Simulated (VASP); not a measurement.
# Ti2H3 (P6mm) in VASP: single point with PBE

Aim: the single point of Ti2H3 with PBE.

All numbers are computed with VASP 6.6.1; they aren't measurements. Logs are shortened: lines on timing, memory, paths and dates and some standing lists are left out, and cuts for length are marked.

### Step 1. The cell of the first run

It takes space group P6mm (No. 183, hexagonal). Conventional cell: a = 3.528 Å, b = 3.528 Å, c = 5.595 Å, α = 90.00°, β = 90.00°, γ = 120.00°. Ti (site symmetry 6mm) has 1 Ti at 2.11 Å and 1 H at 2.14 Å within 2.8 Å. Ti (site symmetry 6mm) has 1 H at 1.35 Å within 1.8 Å. H (site symmetry 3m) has 6 H at 2.04 to 2.05 Å and 3 Ti at 2.34 Å within 2.7 Å. H (site symmetry 6mm) has 1 Ti at 1.35 Å within 1.8 Å.

The cell was built from a structure type or drawn by symmetry, and may not be a known phase.

### Step 2. Single point, PBE

Contents of INCAR:

```
SYSTEM = Ti2H3
PREC = Accurate ; ENCUT = 520
EDIFF = 1E-6 ; ISMEAR = 0
SIGMA = 0.1 ; LREAL = .FALSE.
LASPH = .TRUE. ; NELM = 60
ALGO = Normal ; ISIF = 2
LWAVE = .FALSE. ; LCHARG = .FALSE.
GGA = PE ; NBANDS = 22
```

Contents of KPOINTS:

```
Automatic mesh
0
G
  6 6 4
  0 0 0
```

Contents of POSCAR:

```
Ti2H3
1.0
    3.5284987300      0.0000000000      0.0000000000
   -1.7642493700      3.0557695400      0.0000000000
    0.0000000000      0.0000000000      5.5948442900
Ti H
2 3
Direct
    0.0000000000      0.0000000000      0.7678065000
    0.0000000000      0.0000000000      0.1450553300
    0.3333333300      0.6666666700      0.3516069900
    0.6666666700      0.3333333300      0.3516069900
    0.0000000000      0.0000000000      0.3861418900
```

Potentials or basis: VASP PAW PBE potentials, release 64 (Ti_sv, H).

Run with:

```console
$ cat potpaw_PBE.64/Ti_sv/POTCAR potpaw_PBE.64/H/POTCAR > POTCAR
$ mpirun -np 1 vasp_std > vasp.out
```

OUTCAR:

```text
SYSTEM = Ti2H3
   PREC = Accurate
   ENCUT = 520
   EDIFF = 1E-6
   ISMEAR = 0
   LREAL = .FALSE.
   LASPH = .TRUE.
   NELM = 60
   ISIF = 2
   GGA = PE

 ion  position               nearest neighbor table
   1  0.000  0.000  0.768-   2 2.11
   2  0.000  0.000  0.145-   5 1.35   1 2.11
   3  0.333  0.667  0.352-
   4  0.667  0.333  0.352-
   5  0.000  0.000  0.386-   2 1.35

  LATTYP: Found a hexagonal cell.
 ALAT       =     3.5284987300
 C/A-ratio  =     1.5856160702

  Lattice vectors:

 A1 = (   3.5284987300,   0.0000000000,   0.0000000000)
 A2 = (  -1.7642493700,   3.0557695400,   0.0000000000)
 A3 = (   0.0000000000,   0.0000000000,   5.5948442900)

Analysis of symmetry for initial positions (statically):
=====================================================================
 Subroutine PRICEL returns:
 Original cell was already a primitive cell.

 Routine SETGRP: Setting up the symmetry group for a
 hexagonal supercell.

 Subroutine GETGRP returns: Found 12 space group operations
 (whereof 12 operations were pure point group operations)
 out of a pool of 24 trial point group operations.

The static configuration has the point symmetry C_6v.

Analysis of symmetry for dynamics (positions and initial velocities):
=====================================================================
 Subroutine PRICEL returns:
 Original cell was already a primitive cell.

 Routine SETGRP: Setting up the symmetry group for a
 hexagonal supercell.

 Subroutine GETGRP returns: Found 12 space group operations
 (whereof 12 operations were pure point group operations)
 out of a pool of 24 trial point group operations.

The dynamic configuration has the point symmetry C_6v.

 Subroutine INISYM returns: Found 12 space group operations
 (whereof 12 operations are pure point group operations),
 and found     1 'primitive' translations

----------------------------------------------------------------------------------------

                                     Primitive cell

  volume of cell :      60.3252

  direct lattice vectors                    reciprocal lattice vectors
     3.528498730  0.000000000  0.000000000     0.283406649  0.163624905  0.000000000
[... 84 lines left out ...]
   LSORBIT =      F    spin-orbit coupling
   LASPH  =      T    aspherical Exc in radial PAW
   ENCUT  =  520.0 eV  38.22 Ry    6.18 a.u.   6.56  6.56 10.40*2*pi/ulx,y,z
   NELM   =     60;   NELMIN=  2; NELMDL= -5     # of ELM steps
   EDIFF  = 0.1E-05   stopping-criterion for ELM
   LREAL  =      F    real-space projection
   EDIFFG = 0.1E-04   stopping-criterion for IOM
   NSW    =      0    number of steps for IOM
   IBRION =     -1    ionic relax: 0-MD 1-quasi-New 2-CG
   NFREE  =      0    steps in history (QN), initial steepest desc. (CG)
   ISIF   =      2    stress and relaxation
   ISYM   =      2    0-nonsym 1-usesym 2-fastsym
   POTIM  = 0.5000    time-step for ionic-motion
   TEBEG  =    0.0;   TEEND  =   0.0 temperature during run
   PSTRESS=    0.0 pullay stress
   NELECT =      27.0000    total number of electrons
   NUPDOWN=      -1.0000    fix difference up-down
   EMIN   =  10.00;   EMAX   =-10.00  energy-range for DOS
   EFERMI =   0.00;   METHOD = LEGACY
   ISMEAR =     0;   SIGMA  =   0.10  broadening in eV -4-tet -1-fermi 0-gaus
   EFERMI_NEDOS =   21; number of points for ismear=-14 and -15
   IALGO  =     38    algorithm
   IMIX   =      4    mixing-type and parameters
     AMIX     =   0.40;   BMIX     =  1.00
     AMIX_MAG =   1.60;   BMIX_MAG =  1.00
  volume/ion in A,a.u.               =      12.07        81.42
  Fermi-wavevector in a.u.,A,eV,Ry     =   1.252266  2.366439 21.336247  1.568170
  Thomas-Fermi vector in A             =   2.386174
   LORBIT       =      0    0 simple, 1 ext, 2 COOP (PROOUT), +10 PAW based schemes
   GGA     = PE    functional components
   LHFCALC =     F    Hartree Fock is set to
   AEXX    =    0.0000 exact exchange contribution
   IVDW    =     0    specifies the selected vdW correction
   LEPSILON=     F    determine dielectric tensor
   LRPA    =     F    only Hartree local field effects (RPA)
 non-spin polarized calculation
 Gauss-broadening in eV      SIGMA  =   0.10
  energy-cutoff  :      520.00
  volume of cell :       60.33
 maximum number of plane-waves:      1665
 NGX is ok and might be reduce to    28
   NGX = 13   NGY = 13   NGZ = 21

 number of electron      27.0000005 magnetization

 Free energy of the ion-electron system (eV)
  ---------------------------------------------------
  ext. energy  EPLUGINS =         0.00000000
  ---------------------------------------------------
  free energy    TOTEN  =       -21.06100475 eV

  energy without entropy =      -21.03801125  energy(sigma->0) =      -21.04950800

 E-fermi :   4.0166     XC(G=0):  -9.6975

 val. band max:        3.9989836360   @ k =   0.3333  -0.0000   0.5000
 cond. band min:       4.0702946678   @ k =   0.0000   0.0000   0.2500
 fundamental gap:      0.0713110318
 Fermi energy:         4.0166260180

 k-point     1 :       0.0000    0.0000    0.0000
  band No.  band energies     occupation
      1     -53.1779      2.00000
      2     -52.3404      2.00000
      3     -30.2303      2.00000
      4     -29.3671      2.00000
      5     -29.3671      2.00000
      6     -28.6254      2.00000
[... 514 lines left out ...]
     21       7.9507      0.00000
     22       8.0009      0.00000

------------------------ aborting loop because EDIFF is reached ----------------------------------------

  FORCE on cell =-STRESS in cart. coord.  units (eV):
  Direction    XX          YY          ZZ          XY          YZ          ZX
  --------------------------------------------------------------------------------------
  -------------------------------------------------------------------------------------
  Total       -6.2792918     -6.2792918      3.8156637      0.0000000      0.0000000      0.0000000
  in kB     -166.7718249   -166.7718252    101.3402819      0.0000003      0.0000000      0.0000000
  external PRESSURE =     -77.4011227 kB  Pullay stress =       0.0000000 kB

 VOLUME and BASIS-vectors are now :
 -----------------------------------------------------------------------------
  energy-cutoff  :      520.00
  volume of cell :       60.33
      direct lattice vectors                 reciprocal lattice vectors
     3.528498730  0.000000000  0.000000000     0.283406649  0.163624905  0.000000000
    -1.764249370  3.055769540  0.000000000     0.000000000  0.327249810  0.000000000
     0.000000000  0.000000000  5.594844290     0.000000000  0.000000000  0.178735984

 POSITION                                       TOTAL-FORCE (eV/Angst)
 -----------------------------------------------------------------------------------
      0.00000      0.00000      4.29576         0.000000      0.000000     -1.834345
      0.00000      0.00000      0.81156        -0.000000      0.000000     -3.136336
     -0.00000      2.03718      1.96719        -0.000000      0.000000     -0.964218
      1.76425      1.01859      1.96719         0.000000     -0.000000     -0.964218
      0.00000      0.00000      2.16040         0.000000      0.000000      6.899118
 -----------------------------------------------------------------------------------
    total drift:                               -0.000000     -0.000000      0.000772

  FREE ENERGIE OF THE ION-ELECTRON SYSTEM (eV)
  ---------------------------------------------------
  free  energy   TOTEN  =       -21.0610047502 eV

  energy  without entropy=      -21.0380112502  energy(sigma->0) =      -21.04950800
```

Wall time 70 s (1 thread of Intel Xeon 8259CL, shared host); peak memory 0.18 GiB.

Results:

* Free energy: -21.0610 eV
* Pressure: -7.7 GPa
* Largest force: 6.899 eV/Å
* Band gap on the k mesh: zero (an odd number of electrons rules out a gap without spin polarisation)

Forces in eV/Å, atoms in the order of the input:
```
Ti   0.000  0.000 -1.834
Ti   0.000  0.000 -3.136
H    0.000  0.000 -0.964
H    0.000  0.000 -0.964
H    0.000  0.000  6.899
```

Stress tensor (GPa, compression positive):
```
-16.68   0.00   0.00
  0.00 -16.68   0.00
  0.00   0.00  10.13
```

Levels at points of the mesh, in eV from the Fermi level:
```csv
k point,band 12,band 13,band 14,band 15,band 16,band 17
"(0.00, 0.00, 0.00)",-0.05,-0.05,0.40,0.44,0.44,1.65
"(0.50, 0.00, 0.00)",-1.48,-0.36,-0.08,1.50,1.80,1.85
"(0.00, 0.00, 0.50)",0.16,0.18,0.18,0.52,0.52,1.54
"(0.50, 0.00, 0.50)",-1.44,-0.84,-0.07,0.24,1.01,1.82
```

Caveat: the cell stands under tension; forces of over 1 eV/Å act on the atoms, so gaps and moduli don't describe the material at rest.
